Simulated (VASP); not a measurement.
# WS2 in VASP: settings compared

Aim: see how the results for WS2 move with the level of theory and the settings. Levels: PBEsol+D3(BJ), PBEsol+D3(BJ)+U. Tasks: single point.

All numbers are computed with VASP 6.6.1; they aren't measurements. Logs are shortened: lines on timing, memory, paths and dates and some standing lists are left out, and cuts for length are marked.

**1. The cell of the first run**

The cell holds a slab with vacuum, 3 atoms: a = 3.202 Å, b = 3.202 Å, c = 17.361 Å, α = 90.00°, β = 90.00°, γ = 120.00°.

**2. Single point, PBEsol+D3(BJ) (atoms displaced along a vibrational mode, the cell strained)**

File INCAR:

```
SYSTEM = WS2
  PREC = Accurate
  ENCUT = 500
  EDIFF = 1E-6
  ISMEAR = 0
  SIGMA = 0.05
  LREAL = .False.
  LASPH = .True.
  NELM = 120
  ALGO = Normal
  ISIF = 2
  LWAVE = .False.
  LCHARG = .False.
  GGA = PS
  IVDW = 12
  NBANDS = 20
  GGA_COMPAT = .False.
```

File KPOINTS:

```
Automatic mesh
0
Gamma
  12 12 2
  0 0 0
```

File POSCAR:

```
WS2
1.0
    3.2020365102      0.0000000000      0.0000000000
   -1.6010182551      2.7730449616      0.0000000000
    0.0000000000      0.0000000000     17.3609741392
W S
1 2
Direct
    0.3359117343      0.6718234686      0.0000000000
    0.6592740711      0.3185481421      0.9071511715
    0.6592740711      0.3185481421      0.0928488285
```

Potentials or basis: VASP PAW PBE potentials, release 64 (W_sv, S).

Started as:

```bash
cat potpaw_PBE.64/W_sv/POTCAR potpaw_PBE.64/S/POTCAR > POTCAR
mpirun -np 1 vasp_std > vasp.out
```

OUTCAR:

```text
SYSTEM = WS2
   PREC = Accurate
   ENCUT = 500
   EDIFF = 1E-6
   ISMEAR = 0
   LREAL = .False.
   LASPH = .True.
   NELM = 120
   ISIF = 2
   GGA = PS
   IVDW = 12
 IVDW          = 12

 ion  position               nearest neighbor table
   1  0.336  0.672  0.000-   2 2.41   3 2.41   2 2.47   3 2.47   2 2.47   3 2.47
   2  0.659  0.319  0.907-   1 2.41   1 2.47   1 2.47
   3  0.659  0.319  0.093-   1 2.41   1 2.47   1 2.47

  LATTYP: Found a hexagonal cell.
 ALAT       =     3.2020365102
 C/A-ratio  =     5.4218538995

  Lattice vectors:

 A1 = (   3.2020365102,   0.0000000000,   0.0000000000)
 A2 = (  -1.6010182551,   2.7730449616,   0.0000000000)
 A3 = (   0.0000000000,   0.0000000000,  17.3609741392)

Analysis of symmetry for initial positions (statically):
=====================================================================
 Subroutine PRICEL returns:
 Original cell was already a primitive cell.

 Routine SETGRP: Setting up the symmetry group for a
 hexagonal supercell.

 Subroutine GETGRP returns: Found  4 space group operations
 (whereof  4 operations were pure point group operations)
 out of a pool of 24 trial point group operations.

The static configuration has the point symmetry C_2v.

Analysis of symmetry for dynamics (positions and initial velocities):
=====================================================================
 Subroutine PRICEL returns:
 Original cell was already a primitive cell.

 Routine SETGRP: Setting up the symmetry group for a
 hexagonal supercell.

 Subroutine GETGRP returns: Found  4 space group operations
 (whereof  4 operations were pure point group operations)
 out of a pool of 24 trial point group operations.

The dynamic configuration has the point symmetry C_2v.

 Subroutine INISYM returns: Found  4 space group operations
 (whereof  4 operations are pure point group operations),
 and found     1 'primitive' translations

----------------------------------------------------------------------------------------

                                     Primitive cell

  volume of cell :     154.1549

  direct lattice vectors                    reciprocal lattice vectors
     3.202036510  0.000000000  0.000000000     0.312301249  0.180307210  0.000000000
    -1.601018255  2.773044962  0.000000000     0.000000000  0.360614420  0.000000000
     0.000000000  0.000000000 17.360974139     0.000000000  0.000000000  0.057600454
[... 83 lines left out ...]
   LASPH  =      T    aspherical Exc in radial PAW
   ENCUT  =  500.0 eV  36.75 Ry    6.06 a.u.   5.84  5.84 31.65*2*pi/ulx,y,z
   NELM   =    120;   NELMIN=  2; NELMDL= -5     # of ELM steps
   EDIFF  = 0.1E-05   stopping-criterion for ELM
   LREAL  =      F    real-space projection
   EDIFFG = 0.1E-04   stopping-criterion for IOM
   NSW    =      0    number of steps for IOM
   IBRION =     -1    ionic relax: 0-MD 1-quasi-New 2-CG
   NFREE  =      0    steps in history (QN), initial steepest desc. (CG)
   ISIF   =      2    stress and relaxation
   ISYM   =      2    0-nonsym 1-usesym 2-fastsym
   POTIM  = 0.5000    time-step for ionic-motion
   TEBEG  =    0.0;   TEEND  =   0.0 temperature during run
   PSTRESS=    0.0 pullay stress
   NELECT =      26.0000    total number of electrons
   NUPDOWN=      -1.0000    fix difference up-down
   EMIN   =  10.00;   EMAX   =-10.00  energy-range for DOS
   EFERMI =   0.00;   METHOD = LEGACY
   ISMEAR =     0;   SIGMA  =   0.05  broadening in eV -4-tet -1-fermi 0-gaus
   EFERMI_NEDOS =   21; number of points for ismear=-14 and -15
   IALGO  =     38    algorithm
   IMIX   =      4    mixing-type and parameters
     AMIX     =   0.40;   BMIX     =  1.00
     AMIX_MAG =   1.60;   BMIX_MAG =  1.00
  volume/ion in A,a.u.               =      51.38       346.76
  Fermi-wavevector in a.u.,A,eV,Ry     =   0.904510  1.709277 11.131455  0.818139
  Thomas-Fermi vector in A             =   2.027966
   LORBIT       =      0    0 simple, 1 ext, 2 COOP (PROOUT), +10 PAW based schemes
   GGA     = PS    functional components
   LHFCALC =     F    Hartree Fock is set to
   AEXX    =    0.0000 exact exchange contribution
   IVDW    =    12    specifies the selected vdW correction
   LEPSILON=     F    determine dielectric tensor
   LRPA    =     F    only Hartree local field effects (RPA)
 non-spin polarized calculation
 Gauss-broadening in eV      SIGMA  =   0.05
  energy-cutoff  :      500.00
  volume of cell :      154.15
 maximum number of plane-waves:      3946
   NGX = 11   NGY = 11   NGZ = 63

 number of electron      25.9999999 magnetization

 Free energy of the ion-electron system (eV)
  ---------------------------------------------------
  ext. energy  EPLUGINS =         0.00000000
  ---------------------------------------------------
  free energy    TOTEN  =       -25.11291883 eV

  energy without entropy =      -25.11291883  energy(sigma->0) =      -25.11291883

 E-fermi :  -1.0145     XC(G=0):  -4.4650

 val. band max:       -1.3646621257   @ k =   0.3333   0.3333   0.0000
 cond. band min:       0.4207542658   @ k =  -0.3333   0.1667   0.0000
 fundamental gap:      1.7854163915
 Fermi energy:        -1.0145459723

 k-point     1 :       0.0000    0.0000    0.0000
  band No.  band energies     occupation
      1     -75.4534      2.00000
      2     -39.6629      2.00000
      3     -39.5149      2.00000
      4     -39.5098      2.00000
      5     -15.8860      2.00000
      6     -14.4228      2.00000
[... 541 lines left out ...]
     19       6.0413      0.00000
     20       6.3231      0.00000

 [... further k-points ...]

------------------------ aborting loop because EDIFF is reached ----------------------------------------

 Edisp (eV)   -0.71781

 E8    (eV) :    -0.4827

  FORCE on cell =-STRESS in cart. coord.  units (eV):
  Direction    XX          YY          ZZ          XY          YZ          ZX
  --------------------------------------------------------------------------------------
  -------------------------------------------------------------------------------------
  Total      -3.92900    -3.46515    -3.92434     0.00000     0.00000     0.00000
  in kB     -40.83528   -36.01432   -40.78682     0.00000     0.00000     0.00000
  external pressure =      -39.21 kB  Pullay stress =        0.00 kB

 VOLUME and BASIS-vectors are now :
 -----------------------------------------------------------------------------
  energy-cutoff  :      500.00
  volume of cell :      154.15
      direct lattice vectors                 reciprocal lattice vectors
     3.202036510  0.000000000  0.000000000     0.312301249  0.180307210  0.000000000
    -1.601018255  2.773044962  0.000000000     0.000000000  0.360614420  0.000000000
     0.000000000  0.000000000 17.360974139     0.000000000  0.000000000  0.057600454

 POSITION                                       TOTAL-FORCE (eV/Angst)
 -----------------------------------------------------------------------------------
     -0.00000      1.86300      0.00000         0.000000     -1.011549      0.000000
      1.60102      0.88335     15.74903         0.000000      0.505775      1.203988
      1.60102      0.88335      1.61195         0.000000      0.505775     -1.203988
 -----------------------------------------------------------------------------------
    total drift:                               -0.000001     -0.000057     -0.000000

  FREE ENERGIE OF THE ION-ELECTRON SYSTEM (eV)
  ---------------------------------------------------
  free  energy   TOTEN  =       -25.8307322077 eV

  energy  without entropy=      -25.8307322077  energy(sigma->0) =      -25.83073221
```

Run time: 7.4 min. Hardware: 1 thread of Oxide Virtual Turin-like, shared host; peak memory 0.38 GiB.

Results:

- Free energy: -25.8307 eV
- Largest force: 1.306 eV/Å
- Band gap on the k mesh: 1.79 eV (least direct gap 1.84 eV)
- Dispersion energy per atom: -0.239 eV

Forces on the atoms (eV/Å):
```
W    0.000 -1.012  0.000
S    0.000  0.506  1.204
S    0.000  0.506 -1.204
```

Caveat: the cell differs from its parent crystal (atoms displaced along a vibrational mode, the cell strained); there is no dipole correction, which matters where the two faces differ; the PAW data sets were made with another functional, which shifts forces and pressure a little; spin-orbit coupling is left out, which moves the levels of the heavy elements.

**3. Single point, PBEsol+D3(BJ) (atoms displaced along a vibrational mode, the cell strained)**

File INCAR:

```
SYSTEM = WS2
ALGO = Normal ; EDIFF = 1E-6
ENCUT = 500 ; GGA = PS
GGA_COMPAT = .FALSE. ; ISIF = 2
ISMEAR = 0 ; IVDW = 12
LASPH = .TRUE. ; LCHARG = .FALSE.
LREAL = .FALSE. ; LWAVE = .FALSE.
NBANDS = 20 ; NELM = 120
PREC = Accurate ; SIGMA = 0.05
```

File KPOINTS:

```
k-points
0
G
  12 12 2
  0 0 0
```

File POSCAR:

```
WS2
1.0
    3.2020365102      0.0000000000      0.0000000000
   -1.6010182551      2.7730449616      0.0000000000
    0.0000000000      0.0000000000     17.3609741392
W S
1 2
Direct
    0.3307549324      0.6615098648      0.0000000000
    0.6740592623      0.3481185245      0.9071511715
    0.6740592623      0.3481185245      0.0928488285
```

Potentials or basis: VASP PAW PBE potentials, release 64 (W_sv, S).

Started as:

```bash
cat potpaw_PBE.64/W_sv/POTCAR potpaw_PBE.64/S/POTCAR > POTCAR
mpirun -np 1 vasp_std > vasp.out
```

Wall time 7.5 min (1 thread of Oxide Virtual Turin-like, shared host); peak memory 0.38 GiB.

It converged, with:

```yaml
Free_energy: -25.8311 eV
Largest_force: 1.304 eV/Å
Band_gap_on_the_k_mesh: 1.82 eV (least direct gap 1.84 eV)
Dispersion_energy_per_atom: -0.239 eV
```

Forces on the atoms (eV/Å):
```
W    0.000  0.993  0.000
S    0.000 -0.497  1.205
S    0.000 -0.497 -1.205
```

Levels at points of the mesh, in eV from the valence-band top:
| k point | band 11 | band 12 | band 13 | band 14 | band 15 | band 16 |
| --- | --- | --- | --- | --- | --- | --- |
| (0.00, 0.00, 0.00) | -1.71 | -1.22 | -0.20 | 2.50 | 2.72 | 2.93 |
| (0.50, 0.00, 0.00) | -2.26 | -1.29 | -0.88 | 2.75 | 3.16 | 3.82 |
| (0.00, 0.50, 0.00) | -2.12 | -1.22 | -0.85 | 2.81 | 3.14 | 3.68 |
| (0.00, 0.00, 0.50) | -1.71 | -1.22 | -0.20 | 2.50 | 2.72 | 2.93 |
| (0.50, 0.00, 0.50) | -2.26 | -1.29 | -0.88 | 2.75 | 3.16 | 3.82 |
| (0.00, 0.50, 0.50) | -2.12 | -1.22 | -0.85 | 2.81 | 3.14 | 3.68 |

Caveat: the cell differs from its parent crystal (atoms displaced along a vibrational mode, the cell strained); there is no dipole correction, which matters where the two faces differ; the PAW data sets were made with another functional, which shifts forces and pressure a little; spin-orbit coupling is left out, which moves the levels of the heavy elements.

(Continued in part 2 of 2.)
